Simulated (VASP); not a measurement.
Set up this calculation in VASP 6.6.1, as the native input.

* Task: single point
* Functional: PBE
* Potentials or basis: VASP PAW PBE potentials, release 64 (Er_3, Br), 4f in core
* Cutoff: 500 eV
* k mesh: 6 × 6 × 6
* Occupations: gaussian, width 0.1 eV
* Spin: no spin polarisation
* Dipole correction: no
* Further INCAR settings: ALGO = Normal; EDIFF = 1e-06; NBANDS = 35

The structure of Er5Br lies in POSCAR:

```
Er5Br
1.0
    5.8524816295      0.0000000000      0.0000000000
   -2.9262408147      5.0683977663      0.0000000000
    0.0000000000      0.0000000000      6.2358400753
Er Br
5 1
Direct
    0.3333333333      0.6666666667      0.0000000000
    0.6666666667      0.3333333333      0.0000000000
    0.3333333333      0.6666666667      0.5000000000
    0.6666666667      0.3333333333      0.5000000000
    0.0000000000      0.0000000000      0.5000000000
    0.0000000000      0.0000000000      0.0000000000
```

The cell was generated, and may not be a known phase.

These files were run (other wordings do the same):

INCAR

```
PREC = Accurate
ENCUT = 500
EDIFF = 1E-6
ISMEAR = 0
SIGMA = 0.1
LREAL = False
LASPH = True
NELM = 200
ALGO = Normal
ISIF = 2
LWAVE = False
LCHARG = False
GGA = PE
NBANDS = 35
GGA_COMPAT = False
LMAXMIX = 6
```

KPOINTS

```
regular mesh
0
Gamma
  6 6 6
```

Potentials or basis: VASP PAW PBE potentials, release 64 (Er_3, Br), 4f in core.

The run is started by

```sh
$ cat potpaw_PBE.64/Er_3/POTCAR potpaw_PBE.64/Br/POTCAR > POTCAR
$ mpirun -np 1 vasp_std > vasp.out
```

It gave:

* Pressure: 0.2 GPa
* Band gap on the k mesh: zero (bands 26 and 27 overlap by 0.50 eV)

Caveat: spin-orbit coupling is left out, which moves the levels of the heavy elements; the 4f electrons are frozen in the core, so they carry no moment and show no levels; the run has no spin polarisation.

It took 4.9 min on 1 thread of Intel(R) Xeon(R) Platinum 8375C CPU @ 2.90GHz (Ice Lake), on a shared host, peak memory 0.38 GiB.
